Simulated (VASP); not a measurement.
# K4Au4F15 (a cell with a defect) in VASP: single point with LDA

Aim: the single point of K4Au4F15 (a cell with a defect) with LDA.

Everything below comes from runs of VASP 6.6.1. Logs are shortened: lines on timing, memory, paths and dates and some standing lists are left out, and cuts for length are marked.

## Step 1: The cell of the first run

The cell holds a defect, 23 atoms: a = 7.008 Å, b = 7.008 Å, c = 14.017 Å, α = 130.05°, β = 130.05°, γ = 73.33°.

## Step 2: Single point, LDA

INCAR reads:

```
SYSTEM = K4Au4F15
  PREC = Accurate
  ENCUT = 520
  EDIFF = 1E-7
  ISMEAR = 1
  SIGMA = 0.15
  LREAL = Auto
  LASPH = .True.
  NELM = 100
  ALGO = Normal
  ISIF = 2
  LWAVE = .False.
  LCHARG = .False.
  GGA = CA
  NBANDS = 110
  LUSENCCL = .False.
```

KPOINTS reads:

```
Automatic mesh
0
Gamma
  3 3 2
  0 0 0
```

POSCAR reads:

```
K4Au4F15
1.0
   -2.9590812200      2.9590812200      5.6217603200
    2.9590812200     -2.9590812200      5.6217603200
    5.9181624400      5.9181624400    -11.2435206400
F K Au
15 4 4
Direct
    0.7642793757      0.2524478688      0.4273503855
    0.2648037062      0.4460031936      0.2414742776
    0.4833790022      1.0094218460      0.1115147661
    0.9233625511      0.7627552664      0.2364975639
    0.7096189053      0.5294541986      0.2496878068
    0.0392252604      0.2051196592      0.2457766266
    0.4483119091     -0.0456652383      0.3552368698
    0.7771577720      0.2837471856      0.9079044474
    0.3070307055      0.4865996191      0.7325260237
    0.4531015114      0.9519943738      0.5808286837
    0.9496599492      0.8130771825      0.7660848356
    1.1504390791      0.7240498028      1.0350580205
    0.2236311913      0.7045466830      0.5810306890
    0.1699608287      0.2675492281      0.8007353715
    0.5563542952      0.0318517944      0.9101205914
    0.2462181242      0.2606594310      0.0007825064
    0.7338698949      0.7503320993      0.0011354876
    0.2058414903      0.2127338324      0.4731390915
    0.7502175721      0.7243985782      0.4997879882
    0.4619748894     -0.0135831962      0.2336764180
   -0.0154242827      0.4858487104      0.2430863489
    0.5012944610     -0.0060743432      0.7451873018
    0.0738559997      0.5461740593      0.7893425615
```

Potentials or basis: VASP PAW LDA potentials, release 64 (F, K_sv, Au).

Launch:

```sh
$ cat potpaw_LDA.64/F/POTCAR potpaw_LDA.64/K_sv/POTCAR potpaw_LDA.64/Au/POTCAR > POTCAR
$ mpirun -np 1 vasp_std > vasp.out
```

OUTCAR:

```text
SYSTEM = K4Au4F15
   PREC = Accurate
   ENCUT = 520
   EDIFF = 1E-7
   ISMEAR = 1
   LREAL = Auto
   LASPH = .True.
   NELM = 100
   ISIF = 2
   GGA = CA

 ion  position               nearest neighbor table
   1  0.764  0.252  0.427-  20 1.92  18 2.69  19 2.76
   2  0.265  0.446  0.241-  21 1.92  16 2.64  19 2.71
   3  0.483  0.009  0.112-  20 1.92  16 2.61  17 2.61
   4  0.923  0.763  0.236-  21 1.91  18 2.56  17 2.59
   5  0.710  0.529  0.250-  21 1.92  16 2.60  19 2.65
   6  0.039  0.205  0.246-  21 1.91  18 2.56  17 2.63
   7  0.448  0.954  0.355-  20 1.92  18 2.63  19 2.81
   8  0.777  0.284  0.908-  22 1.92  17 2.63  16 2.64
   9  0.307  0.487  0.733-  23 2.08  18 2.43  17 2.50
  10  0.453  0.952  0.581-  22 1.92  19 2.64  18 2.64
  11  0.950  0.813  0.766-  23 1.96  16 2.58  19 2.66
  12  0.150  0.724  0.035-  20 1.95  23 2.49  17 2.61
  13  0.224  0.705  0.581-  22 1.92  19 2.72  18 2.73
  14  0.170  0.268  0.801-  23 1.95  16 2.53  22 2.74
  15  0.556  0.032  0.910-  22 1.92  17 2.62  16 2.80
  16  0.246  0.261  0.001-  14 2.53  11 2.58   5 2.60   3 2.61   2 2.64   8 2.64  15 2.80
  17  0.734  0.750  0.001-   9 2.50   4 2.59  12 2.61   3 2.61  15 2.62   6 2.63   8 2.63  23 3.59

  18  0.206  0.213  0.473-   9 2.43   4 2.56   6 2.56   7 2.63  10 2.64   1 2.69  13 2.73
  19  0.750  0.724  0.500-  10 2.64   5 2.65  11 2.66   2 2.71  13 2.72   1 2.76   7 2.81
  20  0.462  0.986  0.234-   7 1.92   3 1.92   1 1.92  12 1.95
  21  0.985  0.486  0.243-   4 1.91   6 1.91   2 1.92   5 1.92
  22  0.501  0.994  0.745-   8 1.92  15 1.92  13 1.92  10 1.92  14 2.74
  23  0.074  0.546  0.789-  14 1.95  11 1.96   9 2.08  12 2.49  17 3.59

  LATTYP: Found a base centered orthorhombic cell.
 ALAT       =     8.3695455870
 B/A-ratio  =     1.3433848377
 C/A-ratio  =     1.0000000000

  Lattice vectors:

 A1 = (  -2.9590812200,   2.9590812200,  -5.6217603200)
 A2 = (  -2.9590812200,   2.9590812200,   5.6217603200)
 A3 = (   5.9181624400,   5.9181624400,  -0.0000000000)

Analysis of symmetry for initial positions (statically):
=====================================================================
 Subroutine PRICEL returns:
 Original cell was already a primitive cell.

 Routine SETGRP: Setting up the symmetry group for a
 base centered orthorhombic supercell.

 Subroutine GETGRP returns: Found  1 space group operations
 (whereof  1 operations were pure point group operations)
 out of a pool of  8 trial point group operations.

The static configuration has the point symmetry C_1 .

Analysis of symmetry for dynamics (positions and initial velocities):
=====================================================================
 Subroutine PRICEL returns:
 Original cell was already a primitive cell.

 Routine SETGRP: Setting up the symmetry group for a
 base centered orthorhombic supercell.

 Subroutine GETGRP returns: Found  1 space group operations
 (whereof  1 operations were pure point group operations)
 out of a pool of  8 trial point group operations.

The dynamic configuration has the point symmetry C_1 .

 Subroutine INISYM returns: Found  1 space group operations
 (whereof  1 operations are pure point group operations),
 and found     1 'primitive' translations

----------------------------------------------------------------------------------------

                                     Primitive cell

  volume of cell :     393.8003

  direct lattice vectors                    reciprocal lattice vectors
    -2.959081220  2.959081220  5.621760320     0.000000000  0.168971367  0.088940113
     2.959081220 -2.959081220  5.621760320     0.168971367  0.000000000  0.088940113
     5.918162440  5.918162440-11.243520640     0.084485684  0.084485684  0.000000000

  length of vectors
     7.008317375  7.008317375 14.016634750     0.190949383  0.190949383  0.119480800

  position of ions in fractional coordinates (direct lattice)
     0.764279376  0.252447869  0.427350385
     0.264803706  0.446003194  0.241474278
[... 77 lines left out ...]
|                                                                             |
|     Your reciprocal lattice and k-lattice belong to different lattice       |
|     classes:                                                                |
|                                                                             |
|        The reciprocal lattice is base centered orthorhombic,                |
|        whereas your k-lattice is base-centered monoclinic.                  |
|                                                                             |
|     Results are often still useful ...                                      |
|                                                                             |
 -----------------------------------------------------------------------------

 WARNING: IBZKPT: internal override: KBLOWUP is changed to .FALSE.
      ... skipping the blow-up phase ...

 Subroutine IBZKPT returns following result:
 ===========================================

 Found     10 irreducible k-points:

 Following reciprocal coordinates:
            Coordinates               Weight
  0.000000  0.000000  0.000000      1.000000
  0.333333  0.000000  0.000000      2.000000
  0.000000  0.333333  0.000000      2.000000
  0.333333  0.333333  0.000000      2.000000
 -0.333333  0.333333  0.000000      2.000000
  0.000000  0.000000  0.500000      1.000000
  0.333333  0.000000  0.500000      2.000000
  0.000000  0.333333  0.500000      2.000000
  0.333333  0.333333  0.500000      2.000000
 -0.333333  0.333333  0.500000      2.000000
   k-points           NKPTS =     10   k-points in BZ     NKDIM =     10   number of bands    NBANDS=    110
   number of dos      NEDOS =    301   number of ions     NIONS =     23
   total plane-waves  NPLWV = 314928
   dimension x,y,z NGX =    54 NGY =   54 NGZ =  108
   dimension x,y,z NGXF=   108 NGYF=  108 NGZF=  216
   ions per type =              15   4   4
   NGX,Y,Z   is equivalent  to a cutoff of  12.81, 12.81, 12.81 a.u.
   NGXF,Y,Z  is equivalent  to a cutoff of  25.62, 25.62, 25.62 a.u.
 SYSTEM =  K4Au4F15
   PREC   = accura    normal or accurate (medium, high low for compatibility)
   ISTART =      0    job   : 0-new  1-cont  2-samecut
   ICHARG =      2    charge: 1-file 2-atom 10-const
   ISPIN  =      1    spin polarized calculation?
   LNONCOLLINEAR =      F non collinear calculations
   LSORBIT =      F    spin-orbit coupling
   LASPH  =      T    aspherical Exc in radial PAW
   ENCUT  =  520.0 eV  38.22 Ry    6.18 a.u.  13.03 13.03 26.06*2*pi/ulx,y,z
   NELM   =    100;   NELMIN=  2; NELMDL= -5     # of ELM steps
   EDIFF  = 0.1E-06   stopping-criterion for ELM
   LREAL  =      T    real-space projection
   EDIFFG = 0.1E-05   stopping-criterion for IOM
   NSW    =      0    number of steps for IOM
   IBRION =     -1    ionic relax: 0-MD 1-quasi-New 2-CG
   NFREE  =      0    steps in history (QN), initial steepest desc. (CG)
   ISIF   =      2    stress and relaxation
   ISYM   =      2    0-nonsym 1-usesym 2-fastsym
   POTIM  = 0.5000    time-step for ionic-motion
   TEBEG  =    0.0;   TEEND  =   0.0 temperature during run
   PSTRESS=    0.0 pullay stress
   NELECT =     185.0000    total number of electrons
   NUPDOWN=      -1.0000    fix difference up-down
   EMIN   =  10.00;   EMAX   =-10.00  energy-range for DOS
   EFERMI =   0.00;   METHOD = LEGACY
   ISMEAR =     1;   SIGMA  =   0.15  broadening in eV -4-tet -1-fermi 0-gaus
   EFERMI_NEDOS =   21; number of points for ismear=-14 and -15
   IALGO  =     38    algorithm
   IMIX   =      4    mixing-type and parameters
     AMIX     =   0.40;   BMIX     =  1.00
     AMIX_MAG =   1.60;   BMIX_MAG =  1.00
  volume/ion in A,a.u.               =      17.12       115.54
  Fermi-wavevector in a.u.,A,eV,Ry     =   1.272643  2.404947 22.036283  1.619621
  Thomas-Fermi vector in A             =   2.405510
   LORBIT       =      0    0 simple, 1 ext, 2 COOP (PROOUT), +10 PAW based schemes
   GGA     = CA    functional components
   LHFCALC =     F    Hartree Fock is set to
   AEXX    =    0.0000 exact exchange contribution
   IVDW    =     0    specifies the selected vdW correction
   LEPSILON=     F    determine dielectric tensor
   LRPA    =     F    only Hartree local field effects (RPA)
 non-spin polarized calculation
 Methfessel and Paxton  Order N= 1 SIGMA  =   0.15
  energy-cutoff  :      520.00
  volume of cell :      393.80
 maximum number of plane-waves:     10625
 NGX is ok and might be reduce to    54
   NGX = 27   NGY = 27   NGZ = 53

 number of electron     184.9999999 magnetization

 Free energy of the ion-electron system (eV)
  ---------------------------------------------------
  ext. energy  EPLUGINS =         0.00000000
  ---------------------------------------------------
  free energy    TOTEN  =       -95.98199971 eV

  energy without entropy =      -95.94392871  energy(sigma->0) =      -95.96930938

 E-fermi :  -0.0530     XC(G=0):  -9.3848

 val. band max:       -0.0572643371   @ k =  -0.3333   0.3333   0.0000
 cond. band min:      -0.0510211827   @ k =   0.3333   0.0000   0.5000
 fundamental gap:      0.0062431544
 Fermi energy:        -0.0529927042

 k-point     1 :       0.0000    0.0000    0.0000
  band No.  band energies     occupation
      1     -27.6758      2.00000
      2     -27.4239      2.00000
      3     -27.3639      2.00000
      4     -27.2912      2.00000
      5     -23.2322      2.00000
      6     -23.1275      2.00000
[... 1059 lines left out ...]
    103       6.8963      0.00000
    104       6.9737      0.00000
 [bands above 104 left out]

------------------------ aborting loop because EDIFF is reached ----------------------------------------

  FORCE on cell =-STRESS in cart. coord.  units (eV):
  Direction    XX          YY          ZZ          XY          YZ          ZX
  --------------------------------------------------------------------------------------
  -------------------------------------------------------------------------------------
  Total       -1.3764505     -2.2669876     -0.8418191     -0.0984842     -0.3584088     -0.1871840
  in kB       -5.6000912     -9.2232428     -3.4249425     -0.4006831     -1.4581867     -0.7615586
  external PRESSURE =      -6.0827588 kB  Pullay stress =       0.0000000 kB

 VOLUME and BASIS-vectors are now :
 -----------------------------------------------------------------------------
  energy-cutoff  :      520.00
  volume of cell :      393.80
      direct lattice vectors                 reciprocal lattice vectors
    -2.959081220  2.959081220  5.621760320     0.000000000  0.168971367  0.088940113
     2.959081220 -2.959081220  5.621760320     0.168971367  0.000000000  0.088940113
     5.918162440  5.918162440-11.243520640     0.084485684  0.084485684  0.000000000

 POSITION                                       TOTAL-FORCE (eV/Angst)
 -----------------------------------------------------------------------------------
      1.01458      4.04368      0.91087         0.087641      0.096582      0.088098
      1.96527      0.89290      1.28097        -0.074098      0.094478      0.130512
     -0.74252      2.06244      1.51659        -0.068213     -0.074359      0.138228
      0.92438      1.87488      6.81989         0.086788     -0.094561      0.113867
      0.94457      2.01082      4.15840         0.087556     -0.076815     -0.107985
      1.94544      0.96365     -1.38975        -0.084947      0.087078     -0.098296
[... 15 lines left out ...]
      5.86788      2.95240      0.02724         0.007442     -0.008256      0.004807
      6.06908      3.27383     -5.38933         0.006661     -0.056636     -0.035007
 -----------------------------------------------------------------------------------
    total drift:                                0.000716      0.009739      0.001429

  FREE ENERGIE OF THE ION-ELECTRON SYSTEM (eV)
  ---------------------------------------------------
  free  energy   TOTEN  =       -95.9819997125 eV

  energy  without entropy=      -95.9439287101  energy(sigma->0) =      -95.96930938
```

Wall time 1.7 min (1 × NVIDIA H100 80GB with 1 thread of AMD EPYC 7R13 (Zen 3), shared host); peak memory 1.7 GiB.

What came out:

```yaml
Free_energy: -95.9820 eV
Pressure: -0.6 GPa
Largest_force: 0.237 eV/Å
Band_gap_on_the_k_mesh: zero (an odd number of electrons rules out a gap without spin polarisation)
```

Forces in eV/Å, atoms in the order of the input:
```
F    0.088  0.097  0.088
F   -0.074  0.094  0.131
F   -0.068 -0.074  0.138
F    0.087 -0.095  0.114
F    0.088 -0.077 -0.108
F   -0.085  0.087 -0.098
F    0.074  0.083 -0.135
F    0.102  0.077  0.119
F   -0.031  0.037  0.022
F   -0.082 -0.091  0.115
F    0.082 -0.094  0.058
F   -0.046  0.030 -0.084
F   -0.094 -0.082 -0.104
F   -0.164  0.000 -0.171
F    0.090  0.093 -0.100
K   -0.016 -0.019  0.001
K   -0.007 -0.020  0.012
K    0.016  0.006  0.019
K    0.042  0.031  0.034
Au  -0.022 -0.017 -0.017
Au   0.007 -0.001 -0.004
Au   0.007 -0.008  0.005
Au   0.007 -0.057 -0.035
```

Stress tensor (GPa, compression positive):
```
-0.56 -0.04 -0.08
-0.04 -0.92 -0.15
-0.08 -0.15 -0.34
```

Caveat: the k points lie up to 0.38 Å⁻¹ apart, too coarse for converged energies and pressures of a metal; spin-orbit coupling is left out, which moves the levels of the heavy elements; an odd number of electrons without spin polarisation forces a metal; a magnetic or distorted state may lie lower.
